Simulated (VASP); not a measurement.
# AlN (P6_3mc) in VASP: single point with HF

Aim: the single point of AlN with HF.

All numbers are computed with VASP 6.6.1; they aren't measurements. Logs are shortened: lines on timing, memory, paths and dates and some standing lists are left out, and cuts for length are marked.

## 1. The cell of the first run

The structure is hexagonal, space group P6_3mc (No. 186). The conventional cell has a = 3.114 Å, b = 3.114 Å, c = 4.984 Å, α = 90.00°, β = 90.00°, γ = 120.00°. Al (site symmetry 3m) has 4 N at 1.89 to 1.90 Å within 2.5 Å. N (site symmetry 3m) has 4 Al at 1.89 to 1.90 Å within 2.5 Å.

## 2. Single point, HF

POSCAR reads:

```
AlN
1.0
    3.1137832728      0.0000000029      0.0000000000
   -1.5568916389      2.6966154147      0.0000000000
    0.0000000000      0.0000000000      4.9835883024
Al N
2 2
Direct
    0.3333333333      0.6666666667     -0.0034913258
    0.6666666667      0.3333333333      0.4965086742
    0.3333333333      0.6666666667      0.3784913258
    0.6666666667      0.3333333333      0.8784913258
```

INCAR.step1 reads:

```
SYSTEM = AlN
PREC = Accurate
ENCUT = 520
EDIFF = 1E-5
ISMEAR = 0
SIGMA = 0.01
LREAL = .False.
LASPH = .True.
NELM = 80
ALGO = Normal
ISIF = 2
LWAVE = .True.
LCHARG = .False.
NBANDS = 16
GGA = PE
```

INCAR.step2 reads:

```
SYSTEM = AlN
PREC = Accurate
ENCUT = 520
EDIFF = 1E-6
ISMEAR = 0
SIGMA = 0.01
LREAL = .False.
LASPH = .True.
NELM = 80
ALGO = Normal
ISIF = 2
LWAVE = .False.
LCHARG = .False.
GGA = PE
LHFCALC = .True.
AEXX = 1.0
ALDAC = 0.0
AGGAC = 0.0
PRECFOCK = Normal
NBANDS = 16
ISTART = 1
```

KPOINTS reads:

```
regular mesh
0
Gamma
  6 6 4
  0 0 0
```

Potentials or basis: VASP PAW PBE potentials, release 64 (Al, N).

Started as:

```sh
> cat potpaw_PBE.64/Al/POTCAR potpaw_PBE.64/N/POTCAR > POTCAR
> cp INCAR.step1 INCAR
> mpirun -np 1 vasp_std > vasp.out
> cp INCAR.step2 INCAR
> mpirun -np 1 vasp_std > vasp.out
```

OUTCAR:

```text
SYSTEM = AlN
   PREC = Accurate
   ENCUT = 520
   EDIFF = 1E-6
   ISMEAR = 0
   LREAL = .False.
   LASPH = .True.
   NELM = 80
   ISIF = 2
   GGA = PE
   LHFCALC = .True.
   AEXX = 1.0
   PRECFOCK = Normal
   ISTART = 1

 ion  position               nearest neighbor table
   1  0.333  0.667  0.997-   4 1.89   4 1.89   4 1.89   3 1.90   2 3.07   2 3.07   2 3.07   2 3.07
                             2 3.07   2 3.07
   2  0.667  0.333  0.497-   3 1.89   3 1.89   3 1.89   4 1.90   1 3.07   1 3.07   1 3.07   1 3.07
                             1 3.07   1 3.07
   3  0.333  0.667  0.378-   2 1.89   2 1.89   2 1.89   1 1.90
   4  0.667  0.333  0.878-   1 1.89   1 1.89   1 1.89   2 1.90

  LATTYP: Found a hexagonal cell.
 ALAT       =     3.1137832728
 C/A-ratio  =     1.6004929906

  Lattice vectors:

 A1 = (   3.1137832728,   0.0000000029,   0.0000000000)
 A2 = (  -1.5568916389,   2.6966154147,   0.0000000000)
 A3 = (   0.0000000000,   0.0000000000,   4.9835883024)

Analysis of symmetry for initial positions (statically):
=====================================================================
 Subroutine PRICEL returns:
 Original cell was already a primitive cell.

 Routine SETGRP: Setting up the symmetry group for a
 hexagonal supercell.

 Subroutine GETGRP returns: Found 12 space group operations
 (whereof  6 operations were pure point group operations)
 out of a pool of 24 trial point group operations.

The static configuration has the point symmetry C_3v.
 The point group associated with its full space group is C_6v.

Analysis of symmetry for dynamics (positions and initial velocities):
=====================================================================
 Subroutine PRICEL returns:
 Original cell was already a primitive cell.

 Routine SETGRP: Setting up the symmetry group for a
 hexagonal supercell.

 Subroutine GETGRP returns: Found 12 space group operations
 (whereof  6 operations were pure point group operations)
 out of a pool of 24 trial point group operations.

The dynamic configuration has the point symmetry C_3v.
 The point group associated with its full space group is C_6v.

 Subroutine INISYM returns: Found 12 space group operations
 (whereof  6 operations are pure point group operations),
 and found     1 'primitive' translations

----------------------------------------------------------------------------------------

                                     Primitive cell

  volume of cell :      41.8456

  direct lattice vectors                    reciprocal lattice vectors
     3.113783273  0.000000003  0.000000000     0.321152730  0.185417616  0.000000000
    -1.556891639  2.696615415  0.000000000    -0.000000000  0.370835231  0.000000000
     0.000000000  0.000000000  4.983588302     0.000000000  0.000000000  0.200658630

  length of vectors
     3.113783273  3.113783273  4.983588302     0.370835231  0.370835231  0.200658630

  position of ions in fractional coordinates (direct lattice)
     0.333333333  0.666666667  0.996508674
     0.666666667  0.333333333  0.496508674
     0.333333333  0.666666667  0.378491326
     0.666666667  0.333333333  0.878491326

  ion indices of the primitive-cell ions
   primitive index   ion index
                 1           1
                 2           2
                 3           3
                 4           4

----------------------------------------------------------------------------------------

 KPOINTS: regular mesh

Automatic generation of k-mesh.
 Grid dimensions read from file:
 generate k-points for:    6    6    4

 Generating k-lattice:

  Cartesian coordinates                     Fractional coordinates (reciprocal lattice)
     0.053525455  0.030902936  0.000000000     0.166666667  0.000000000  0.000000000
    -0.000000000  0.061805872  0.000000000     0.000000000  0.166666667  0.000000000
     0.000000000  0.000000000  0.050164657     0.000000000  0.000000000  0.250000000

  Length of vectors
     0.061805872  0.061805872  0.050164657

  Shift w.r.t. Gamma in fractional coordinates (k-lattice)
     0.000000000  0.000000000  0.000000000

 Subroutine IBZKPT returns following result:
 ===========================================

 Found     21 irreducible k-points:

 Following reciprocal coordinates:
            Coordinates               Weight
  0.000000  0.000000  0.000000      1.000000
  0.166667  0.000000  0.000000      6.000000
  0.333333  0.000000  0.000000      6.000000
  0.500000  0.000000  0.000000      3.000000
  0.166667  0.166667  0.000000      6.000000
  0.333333  0.166667  0.000000     12.000000
[... 13 lines left out ...]
  0.333333  0.166667  0.500000     12.000000
  0.333333  0.333333  0.500000      2.000000
   k-points           NKPTS =     21   k-points in BZ     NKDIM =    144   number of bands    NBANDS=     16
   number of dos      NEDOS =    301   number of ions     NIONS =      4
   total plane-waves  NPLWV =  23040
   dimension x,y,z NGX =    24 NGY =   24 NGZ =   40
   dimension x,y,z NGXF=    48 NGYF=   48 NGZF=   80
   ions per type =               2   2
   NGX,Y,Z   is equivalent  to a cutoff of  12.81, 12.81, 13.34 a.u.
   NGXF,Y,Z  is equivalent  to a cutoff of  25.63, 25.63, 26.69 a.u.
 SYSTEM =  AlN
   PREC   = accura    normal or accurate (medium, high low for compatibility)
   ISTART =      1    job   : 0-new  1-cont  2-samecut
   ICHARG =      0    charge: 1-file 2-atom 10-const
   ISPIN  =      1    spin polarized calculation?
   LNONCOLLINEAR =      F non collinear calculations
   LSORBIT =      F    spin-orbit coupling
   LASPH  =      T    aspherical Exc in radial PAW
   ENCUT  =  520.0 eV  38.22 Ry    6.18 a.u.   5.79  5.79  9.27*2*pi/ulx,y,z
   NELM   =     80;   NELMIN=  2; NELMDL=  0     # of ELM steps
   EDIFF  = 0.1E-05   stopping-criterion for ELM
   LREAL  =      F    real-space projection
   EDIFFG = 0.1E-04   stopping-criterion for IOM
   NSW    =      0    number of steps for IOM
   IBRION =     -1    ionic relax: 0-MD 1-quasi-New 2-CG
   NFREE  =      0    steps in history (QN), initial steepest desc. (CG)
   ISIF   =      2    stress and relaxation
   ISYM   =      3    0-nonsym 1-usesym 2-fastsym
   POTIM  = 0.5000    time-step for ionic-motion
   TEBEG  =    0.0;   TEEND  =   0.0 temperature during run
   PSTRESS=    0.0 pullay stress
   NELECT =      16.0000    total number of electrons
   NUPDOWN=      -1.0000    fix difference up-down
   EMIN   =  10.00;   EMAX   =-10.00  energy-range for DOS
   EFERMI =   0.00;   METHOD = LEGACY
   ISMEAR =     0;   SIGMA  =   0.01  broadening in eV -4-tet -1-fermi 0-gaus
   EFERMI_NEDOS =   21; number of points for ismear=-14 and -15
   IALGO  =     38    algorithm
   IMIX   =      1    mixing-type and parameters
     AMIX     =   0.40;   BMIX     =  1.00
     AMIX_MAG =   1.60;   BMIX_MAG =  1.00
  volume/ion in A,a.u.               =      10.46        70.60
  Fermi-wavevector in a.u.,A,eV,Ry     =   1.188224  2.245418 19.209742  1.411876
  Thomas-Fermi vector in A             =   2.324358
   LORBIT       =      0    0 simple, 1 ext, 2 COOP (PROOUT), +10 PAW based schemes
   GGA     = PE    functional components
   LHFCALC =     T    Hartree Fock is set to
   PRECFOCK=normal    Normal, Fast or Accurate (Low or Medium for compatibility)
   ENCUT4O =  -1.0   cutoff for four orbital integrals eV
   NKREDX  =     1    reduce k-point grid by
   NKREDY  =     1    reduce k-point grid by
   NKREDZ  =     1    reduce k-point grid by
   AEXX    =    1.0000 exact exchange contribution
   HFSCREEN=    0.0000 screening length (either q_TF or 0.3 A-1)
   HFSCREENC=   0.0000 screening length for correlation (either q_TF or 0.3 A-1)
   ENCUTFOCK=  -1.0 apply spherical cutoff to Coloumb kernel
   IVDW    =     0    specifies the selected vdW correction
   LEPSILON=     F    determine dielectric tensor
   LRPA    =     F    only Hartree local field effects (RPA)
 non-spin polarized calculation
 Gauss-broadening in eV      SIGMA  =   0.01
  energy-cutoff  :      520.00
  volume of cell :       41.85
 maximum number of plane-waves:      1152
 NGX is ok and might be reduce to    24
  NGX = 18; NGY = 18; NGZ = 28

 number of electron      15.9999998 magnetization

 Free energy of the ion-electron system (eV)
  ---------------------------------------------------
  ext. energy  EPLUGINS =         0.00000000
  ---------------------------------------------------
  free energy    TOTEN  =       -54.80938152 eV

  energy without entropy =      -54.80938152  energy(sigma->0) =      -54.80938152

 E-fermi :   2.1768     XC(G=0):   0.0000

 val. band max:        2.0546745944   @ k =   0.0000   0.0000   0.0000
 cond. band min:      14.3425841999   @ k =   0.0000   0.0000   0.0000
 fundamental gap:     12.2879096054
 Fermi energy:         2.1767864261

 k-point     1 :       0.0000    0.0000    0.0000
  band No.  band energies     occupation
      1     -19.2498      2.00000
      2     -16.4726      2.00000
      3      -6.0049      2.00000
      4       0.8947      2.00000
      5       0.8947      2.00000
      6       1.7948      2.00000
[... 8 lines left out ...]
     15      24.0209      0.00000
     16      25.5237      0.00000

 k-point     2 :       0.1667    0.0000    0.0000
  band No.  band energies     occupation
      1     -18.7932      2.00000
      2     -16.2142      2.00000
      3      -5.4632      2.00000
      4      -0.9886      2.00000
      5       0.1141      2.00000
      6       0.3928      2.00000
[... 8 lines left out ...]
     15      24.5558      0.00000
     16      25.1939      0.00000

 k-point     3 :       0.3333    0.0000    0.0000
  band No.  band energies     occupation
      1     -17.6203      2.00000
      2     -15.7497      2.00000
      3      -4.4288      2.00000
      4      -3.5587      2.00000
      5      -2.5412      2.00000
      6      -0.3881      2.00000
[... 8 lines left out ...]
     15      23.9069      0.00000
     16      24.7249      0.00000
[... 305 lines left out ...]
 k-point    20 :       0.3333    0.1667    0.5000
  band No.  band energies     occupation
      1     -16.2045      2.00000
      2     -16.2045      2.00000
      3      -5.1197      2.00000
      4      -5.1197      2.00000
      5      -1.3134      2.00000
      6      -1.3134      2.00000
[... 8 lines left out ...]
     15      25.1754      0.00000
     16      25.1754      0.00000

 k-point    21 :       0.3333    0.3333    0.5000
  band No.  band energies     occupation
      1     -15.9092      2.00000
      2     -15.9092      2.00000
      3      -4.8979      2.00000
      4      -4.8979      2.00000
      5      -2.7664      2.00000
      6      -2.7663      2.00000
[... 8 lines left out ...]
     15      26.9033      0.00000
     16      26.9033      0.00000

------------------------ aborting loop because EDIFF is reached ----------------------------------------

  FORCE on cell =-STRESS in cart. coord.  units (eV):
  Direction    XX          YY          ZZ          XY          YZ          ZX
  --------------------------------------------------------------------------------------
  -------------------------------------------------------------------------------------
  Total       -0.9327427     -0.9327427     -0.4846810     -0.0000000      0.0000000     -0.0000000
  in kB      -35.7127161    -35.7127161    -18.5573958     -0.0000000      0.0000000     -0.0000000
  external PRESSURE =     -29.9942760 kB  Pullay stress =       0.0000000 kB

 VOLUME and BASIS-vectors are now :
 -----------------------------------------------------------------------------
  energy-cutoff  :      520.00
  volume of cell :       41.85
      direct lattice vectors                 reciprocal lattice vectors
     3.113783273  0.000000003  0.000000000     0.321152730  0.185417616  0.000000000
    -1.556891639  2.696615415  0.000000000    -0.000000000  0.370835231  0.000000000
     0.000000000  0.000000000  4.983588302     0.000000000  0.000000000  0.200658630

 POSITION                                       TOTAL-FORCE (eV/Angst)
 -----------------------------------------------------------------------------------
     -0.00000      1.79774      4.96619         0.000000      0.000000      0.058052
      1.55689      0.89887      2.47439         0.000000      0.000000      0.058052
     -0.00000      1.79774      1.88624         0.000000     -0.000000     -0.058052
      1.55689      0.89887      4.37804        -0.000000      0.000000     -0.058052
 -----------------------------------------------------------------------------------
    total drift:                               -0.000002     -0.000003     -0.000039

  FREE ENERGIE OF THE ION-ELECTRON SYSTEM (eV)
  ---------------------------------------------------
  free  energy   TOTEN  =       -54.8093815156 eV

  energy  without entropy=      -54.8093815156  energy(sigma->0) =      -54.80938152
```

Wall time 62 min (1 thread of Intel Xeon 8259CL, shared host); peak memory 0.18 GiB.

What came out:

```
Free energy            : -54.8094 eV
Pressure               : -3.0 GPa
Largest force          : 0.058 eV/Å
Band gap on the k mesh : 12.29 eV
```

Forces on the atoms (eV/Å):
```
Al   0.000  0.000  0.058
Al   0.000  0.000  0.058
N    0.000  0.000 -0.058
N    0.000  0.000 -0.058
```

Caveat: the PAW data sets were made with another functional, which shifts forces and pressure a little.
